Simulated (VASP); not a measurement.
# CsH in VASP: single point with r2SCAN

Aim: the single point of CsH with r2SCAN.

All numbers are computed with VASP 6.6.1; they aren't measurements. Logs are shortened: lines on timing, memory, paths and dates and some standing lists are left out, and cuts for length are marked.

## Step 1: The cell of the first run

The typed cell holds 4 atoms: a = 5.342 Å, b = 5.342 Å, c = 6.341 Å, α = 90.00°, β = 90.00°, γ = 120.00°.

## Step 2: Single point, r2SCAN

Input file POSCAR:

```
CsH
1.0
    5.3420435386      0.0000000000      0.0000000000
   -2.6710217693      4.6263454125      0.0000000000
    0.0000000000      0.0000000000      6.3409137530
Cs H
2 2
Direct
    0.3333333333      0.6666666667     -0.0625375603
    0.6666666667      0.3333333333      0.4374624397
    0.3333333333      0.6666666667      0.4375375603
    0.6666666667      0.3333333333      0.9375375603
```

Input file INCAR.step1:

```
  PREC = Accurate
  ENCUT = 550
  ISMEAR = -1
  SIGMA = 0.02
  LREAL = False
  LASPH = True
  NELM = 120
  NBANDS = 18
  GGA = PE
  ALGO = Normal
  EDIFF = 1E-5
  LWAVE = True
  LCHARG = False
  GGA_COMPAT = False
```

Input file INCAR.step2:

```
  PREC = Accurate
  ENCUT = 550
  EDIFF = 1E-6
  ISMEAR = -1
  SIGMA = 0.02
  LREAL = False
  LASPH = True
  NELM = 120
  ALGO = Normal
  ISIF = 2
  LWAVE = False
  LCHARG = False
  METAGGA = R2SCAN
  LMIXTAU = True
  NBANDS = 18
  ISTART = 1
  GGA_COMPAT = False
```

Input file KPOINTS:

```
regular mesh
0
Gamma
  6 6 3
```

Potentials or basis: VASP PAW PBE potentials, release 64 (Cs_sv, H).

Command:

```
$ cat potpaw_PBE.64/Cs_sv/POTCAR potpaw_PBE.64/H/POTCAR > POTCAR
$ cp INCAR.step1 INCAR
$ mpirun -np 1 vasp_std > vasp.out
$ cp INCAR.step2 INCAR
$ mpirun -np 1 vasp_std > vasp.out
```

OUTCAR:

```text
PREC = Accurate
   ENCUT = 550
   EDIFF = 1E-6
   ISMEAR = -1
   LREAL = False
   LASPH = True
   NELM = 120
   ISIF = 2
   METAGGA = R2SCAN
   ISTART = 1

 ion  position               nearest neighbor table
   1  0.333  0.667  0.937-
   2  0.667  0.333  0.437-
   3  0.333  0.667  0.438-
   4  0.667  0.333  0.938-

  LATTYP: Found a hexagonal cell.
 ALAT       =     5.3420435386
 C/A-ratio  =     1.1869827917

  Lattice vectors:

 A1 = (   5.3420435386,   0.0000000000,   0.0000000000)
 A2 = (  -2.6710217693,   4.6263454125,   0.0000000000)
 A3 = (   0.0000000000,   0.0000000000,   6.3409137530)

Analysis of symmetry for initial positions (statically):
=====================================================================
 Subroutine PRICEL returns:
 Original cell was already a primitive cell.

 Routine SETGRP: Setting up the symmetry group for a
 hexagonal supercell.

 Subroutine GETGRP returns: Found 12 space group operations
 (whereof  6 operations were pure point group operations)
 out of a pool of 24 trial point group operations.

The static configuration has the point symmetry C_3v.
 The point group associated with its full space group is C_6v.

Analysis of symmetry for dynamics (positions and initial velocities):
=====================================================================
 Subroutine PRICEL returns:
 Original cell was already a primitive cell.

 Routine SETGRP: Setting up the symmetry group for a
 hexagonal supercell.

 Subroutine GETGRP returns: Found 12 space group operations
 (whereof  6 operations were pure point group operations)
 out of a pool of 24 trial point group operations.

The dynamic configuration has the point symmetry C_3v.
 The point group associated with its full space group is C_6v.

 Subroutine INISYM returns: Found 12 space group operations
 (whereof  6 operations are pure point group operations),
 and found     1 'primitive' translations

----------------------------------------------------------------------------------------

                                     Primitive cell

  volume of cell :     156.7102

  direct lattice vectors                    reciprocal lattice vectors
     5.342043539  0.000000000  0.000000000     0.187194281  0.108076669  0.000000000
    -2.671021769  4.626345413  0.000000000     0.000000000  0.216153337  0.000000000
     0.000000000  0.000000000  6.340913753     0.000000000  0.000000000  0.157705977

  length of vectors
     5.342043539  5.342043539  6.340913753     0.216153337  0.216153337  0.157705977

  position of ions in fractional coordinates (direct lattice)
     0.333333333  0.666666667  0.937462440
     0.666666667  0.333333333  0.437462440
     0.333333333  0.666666667  0.437537560
     0.666666667  0.333333333  0.937537560

  ion indices of the primitive-cell ions
   primitive index   ion index
                 1           1
                 2           2
                 3           3
                 4           4

----------------------------------------------------------------------------------------

 KPOINTS: regular mesh

Automatic generation of k-mesh.
 Grid dimensions read from file:
 generate k-points for:    6    6    3

 Generating k-lattice:

  Cartesian coordinates                     Fractional coordinates (reciprocal lattice)
     0.031199047  0.018012778  0.000000000     0.166666667 -0.000000000  0.000000000
     0.000000000  0.036025556  0.000000000     0.000000000  0.166666667  0.000000000
     0.000000000  0.000000000  0.052568659     0.000000000  0.000000000  0.333333333

  Length of vectors
     0.036025556  0.036025556  0.052568659

  Shift w.r.t. Gamma in fractional coordinates (k-lattice)
     0.000000000  0.000000000  0.000000000

 Subroutine IBZKPT returns following result:
 ===========================================

 Found     14 irreducible k-points:

 Following reciprocal coordinates:
            Coordinates               Weight
  0.000000  0.000000  0.000000      1.000000
  0.166667  0.000000  0.000000      6.000000
  0.333333  0.000000  0.000000      6.000000
  0.500000  0.000000  0.000000      3.000000
  0.166667  0.166667  0.000000      6.000000
  0.333333  0.166667  0.000000     12.000000
  0.333333  0.333333  0.000000      2.000000
  0.000000  0.000000  0.333333      2.000000
  0.166667  0.000000  0.333333     12.000000
  0.333333  0.000000  0.333333     12.000000
  0.500000  0.000000  0.333333      6.000000
  0.166667  0.166667  0.333333     12.000000
  0.333333  0.166667  0.333333     24.000000
  0.333333  0.333333  0.333333      4.000000
   k-points           NKPTS =     14   k-points in BZ     NKDIM =     14   number of bands    NBANDS=     18
   number of dos      NEDOS =    301   number of ions     NIONS =      4
   total plane-waves  NPLWV =  88200
   dimension x,y,z NGX =    42 NGY =   42 NGZ =   50
   dimension x,y,z NGXF=    84 NGYF=   84 NGZF=  100
   ions per type =               2   2
   NGX,Y,Z   is equivalent  to a cutoff of  13.07, 13.07, 13.11 a.u.
   NGXF,Y,Z  is equivalent  to a cutoff of  26.14, 26.14, 26.22 a.u.
 SYSTEM =  unknown system
   PREC   = accura    normal or accurate (medium, high low for compatibility)
   ISTART =      1    job   : 0-new  1-cont  2-samecut
   ICHARG =      0    charge: 1-file 2-atom 10-const
   ISPIN  =      1    spin polarized calculation?
   LNONCOLLINEAR =      F non collinear calculations
   LSORBIT =      F    spin-orbit coupling
   LASPH  =      T    aspherical Exc in radial PAW
   ENCUT  =  550.0 eV  40.42 Ry    6.36 a.u.  10.22 10.22 12.13*2*pi/ulx,y,z
   NELM   =    120;   NELMIN=  2; NELMDL=  0     # of ELM steps
   EDIFF  = 0.1E-05   stopping-criterion for ELM
   LREAL  =      F    real-space projection
   EDIFFG = 0.1E-04   stopping-criterion for IOM
   NSW    =      0    number of steps for IOM
   IBRION =     -1    ionic relax: 0-MD 1-quasi-New 2-CG
   NFREE  =      0    steps in history (QN), initial steepest desc. (CG)
   ISIF   =      2    stress and relaxation
   ISYM   =      2    0-nonsym 1-usesym 2-fastsym
   POTIM  = 0.5000    time-step for ionic-motion
   TEBEG  =    0.0;   TEEND  =   0.0 temperature during run
   PSTRESS=    0.0 pullay stress
   NELECT =      20.0000    total number of electrons
   NUPDOWN=      -1.0000    fix difference up-down
   EMIN   =  10.00;   EMAX   =-10.00  energy-range for DOS
   EFERMI =   0.00;   METHOD = LEGACY
   ISMEAR =    -1;   SIGMA  =   0.02  broadening in eV -4-tet -1-fermi 0-gaus
   EFERMI_NEDOS =   21; number of points for ismear=-14 and -15
   IALGO  =     38    algorithm
   IMIX   =      4    mixing-type and parameters
     AMIX     =   0.40;   BMIX     =  1.00
     AMIX_MAG =   1.60;   BMIX_MAG =  1.00
  volume/ion in A,a.u.               =      39.18       264.38
  Fermi-wavevector in a.u.,A,eV,Ry     =   0.824238  1.557583  9.243356  0.679368
  Thomas-Fermi vector in A             =   1.935887
   LORBIT       =      0    0 simple, 1 ext, 2 COOP (PROOUT), +10 PAW based schemes
   METAGGA = R2SCAN    functional components
   LHFCALC =     F    Hartree Fock is set to
   AEXX    =    0.0000 exact exchange contribution
   IVDW    =     0    specifies the selected vdW correction
   LEPSILON=     F    determine dielectric tensor
   LRPA    =     F    only Hartree local field effects (RPA)
 non-spin polarized calculation
  energy-cutoff  :      550.00
  volume of cell :      156.71
 maximum number of plane-waves:      4627
 NGX is ok and might be reduce to    42

 number of electron      20.0000001 magnetization

 Free energy of the ion-electron system (eV)
  ---------------------------------------------------
  ext. energy  EPLUGINS =         0.00000000
  ---------------------------------------------------
  free energy    TOTEN  =       -57.81280797 eV

  energy without entropy =      -57.81280797  energy(sigma->0) =      -57.81280797

 E-fermi :  -0.4427     XC(G=0):  -6.6459

 val. band max:       -0.9772806047   @ k =   0.3333   0.3333   0.3333
 cond. band min:       2.3392039644   @ k =   0.3333   0.0000   0.0000
 fundamental gap:      3.3164845691
 Fermi energy:        -0.4427358820

 k-point     1 :       0.0000    0.0000    0.0000
  band No.  band energies     occupation
      1     -22.7321      2.00000
      2     -22.6328      2.00000
      3      -9.4613      2.00000
      4      -9.2060      2.00000
      5      -9.2059      2.00000
      6      -8.9943      2.00000
[... 10 lines left out ...]
     17       4.9440      0.00000
     18       5.1498      0.00000

 k-point     2 :       0.1667    0.0000    0.0000
  band No.  band energies     occupation
      1     -22.7246      2.00000
      2     -22.6370      2.00000
      3      -9.4229      2.00000
      4      -9.2458      2.00000
      5      -9.2301      2.00000
      6      -9.0467      2.00000
[... 10 lines left out ...]
     17       5.1691      0.00000
     18       5.2971      0.00000

 k-point     3 :       0.3333    0.0000    0.0000
  band No.  band energies     occupation
      1     -22.7061      2.00000
      2     -22.6487      2.00000
      3      -9.3278      2.00000
      4      -9.3242      2.00000
      5      -9.2728      2.00000
      6      -9.1417      2.00000
[... 10 lines left out ...]
     17       5.8550      0.00000
     18       6.4661      0.00000

 k-point     4 :       0.5000    0.0000    0.0000
  band No.  band energies     occupation
      1     -22.6922      2.00000
      2     -22.6592      2.00000
      3      -9.3701      2.00000
      4      -9.2922      2.00000
      5      -9.2452      2.00000
      6      -9.1847      2.00000
[... 10 lines left out ...]
     17       6.5307      0.00000
     18       6.6836      0.00000

 k-point     5 :       0.1667    0.1667    0.0000
  band No.  band energies     occupation
      1     -22.7114      2.00000
      2     -22.6451      2.00000
      3      -9.3532      2.00000
      4      -9.2919      2.00000
      5      -9.2791      2.00000
      6      -9.1109      2.00000
[... 10 lines left out ...]
     17       5.6389      0.00000
     18       6.2448      0.00000

 k-point     6 :       0.3333    0.1667    0.0000
  band No.  band energies     occupation
      1     -22.6922      2.00000
      2     -22.6592      2.00000
      3      -9.3637      2.00000
      4      -9.2871      2.00000
      5      -9.2458      2.00000
      6      -9.1836      2.00000
[... 10 lines left out ...]
     17       6.0754      0.00000
     18       6.4677      0.00000

 k-point     7 :       0.3333    0.3333    0.0000
  band No.  band energies     occupation
      1     -22.6749      2.00000
      2     -22.6749      2.00000
      3      -9.3856      2.00000
      4      -9.2442      2.00000
      5      -9.2442      2.00000
      6      -9.1403      2.00000
[... 10 lines left out ...]
     17       5.6062      0.00000
     18       6.8664      0.00000

 k-point     8 :       0.0000    0.0000    0.3333
  band No.  band energies     occupation
      1     -22.7073      2.00000
      2     -22.6576      2.00000
      3      -9.3429      2.00000
      4      -9.1535      2.00000
      5      -9.1535      2.00000
      6      -9.0477      2.00000
[... 10 lines left out ...]
     17       5.5161      0.00000
     18       5.9932      0.00000

 k-point     9 :       0.1667    0.0000    0.3333
  band No.  band energies     occupation
      1     -22.7026      2.00000
      2     -22.6588      2.00000
      3      -9.3978      2.00000
      4      -9.2080      2.00000
      5      -9.1703      2.00000
      6      -9.1118      2.00000
[... 10 lines left out ...]
     17       5.1395      0.00000
     18       6.1004      0.00000

 k-point    10 :       0.3333    0.0000    0.3333
  band No.  band energies     occupation
      1     -22.6915      2.00000
      2     -22.6628      2.00000
      3      -9.4829      2.00000
      4      -9.3649      2.00000
      5      -9.2009      2.00000
      6      -9.0526      2.00000
[... 10 lines left out ...]
     17       6.1493      0.00000
     18       6.2154      0.00000

 k-point    11 :       0.5000    0.0000    0.3333
  band No.  band energies     occupation
      1     -22.6836      2.00000
      2     -22.6671      2.00000
      3      -9.5194      2.00000
      4      -9.4299      2.00000
      5      -9.2152      2.00000
      6      -9.0555      2.00000
[... 10 lines left out ...]
     17       6.3506      0.00000
     18       6.5172      0.00000

 k-point    12 :       0.1667    0.1667    0.3333
  band No.  band energies     occupation
      1     -22.6946      2.00000
      2     -22.6615      2.00000
      3      -9.4560      2.00000
      4      -9.3310      2.00000
      5      -9.2026      2.00000
      6      -9.0625      2.00000
[... 10 lines left out ...]
     17       6.0264      0.00000
     18       6.1668      0.00000

 k-point    13 :       0.3333    0.1667    0.3333
  band No.  band energies     occupation
      1     -22.6836      2.00000
      2     -22.6671      2.00000
      3      -9.4968      2.00000
      4      -9.4255      2.00000
      5      -9.2492      2.00000
      6      -9.0783      2.00000
[... 10 lines left out ...]
     17       6.3755      0.00000
     18       6.4932      0.00000

 k-point    14 :       0.3333    0.3333    0.3333
  band No.  band energies     occupation
      1     -22.6745      2.00000
      2     -22.6745      2.00000
      3      -9.4679      2.00000
      4      -9.4679      2.00000
      5      -9.2939      2.00000
      6      -9.1017      2.00000
[... 10 lines left out ...]
     17       5.8089      0.00000
     18       6.0859      0.00000

------------------------ aborting loop because EDIFF is reached ----------------------------------------

  FORCE on cell =-STRESS in cart. coord.  units (eV):
  Direction    XX          YY          ZZ          XY          YZ          ZX
  --------------------------------------------------------------------------------------
  -------------------------------------------------------------------------------------
  Total        0.0162435      0.0162435      0.0401494      0.0000000     -0.0000000      0.0000000
  in kB        0.1660702      0.1660702      0.4104802      0.0000000     -0.0000000      0.0000000
  external PRESSURE =       0.2475402 kB  Pullay stress =       0.0000000 kB

 VOLUME and BASIS-vectors are now :
 -----------------------------------------------------------------------------
  energy-cutoff  :      550.00
  volume of cell :      156.71
      direct lattice vectors                 reciprocal lattice vectors
     5.342043539  0.000000000  0.000000000     0.187194281  0.108076669  0.000000000
    -2.671021769  4.626345413  0.000000000     0.000000000  0.216153337  0.000000000
     0.000000000  0.000000000  6.340913753     0.000000000  0.000000000  0.157705977

 POSITION                                       TOTAL-FORCE (eV/Angst)
 -----------------------------------------------------------------------------------
     -0.00000      3.08423      5.94437         0.000000     -0.000000      0.000274
      2.67102      1.54212      2.77391        -0.000000      0.000000      0.000274
     -0.00000      3.08423      2.77439         0.000000      0.000000     -0.000274
      2.67102      1.54212      5.94484        -0.000000      0.000000     -0.000274
 -----------------------------------------------------------------------------------
    total drift:                               -0.000000      0.000000     -0.000952

  FREE ENERGIE OF THE ION-ELECTRON SYSTEM (eV)
  ---------------------------------------------------
  free  energy   TOTEN  =       -57.8128079696 eV

  energy  without entropy=      -57.8128079696  energy(sigma->0) =      -57.81280797
```

Wall time 4 min (1 thread of Intel Xeon 8481C, shared host); peak memory 0.32 GiB.

What came out:

| Property | Result |
| --- | --- |
| Free energy | -57.8128 eV |
| Pressure | 0.0 GPa |
| Band gap on the k mesh | 3.32 eV (least direct gap 3.40 eV) |

Levels at points of the mesh, in eV from the valence-band top:
```tsv
k point	band 7	band 8	band 9	band 10	band 11	band 12	band 13	band 14
(0.00, 0.00, 0.00)	-8.02	-7.85	-1.13	-0.67	4.49	5.02	5.02	5.89
(0.50, 0.00, 0.00)	-8.06	-8.00	-0.44	-0.33	3.34	4.39	5.14	5.67
```

Caveat: the PAW data sets were made with another functional, which shifts forces and pressure a little; spin-orbit coupling is left out, which moves the levels of the heavy elements. A k mesh can miss the band edges.
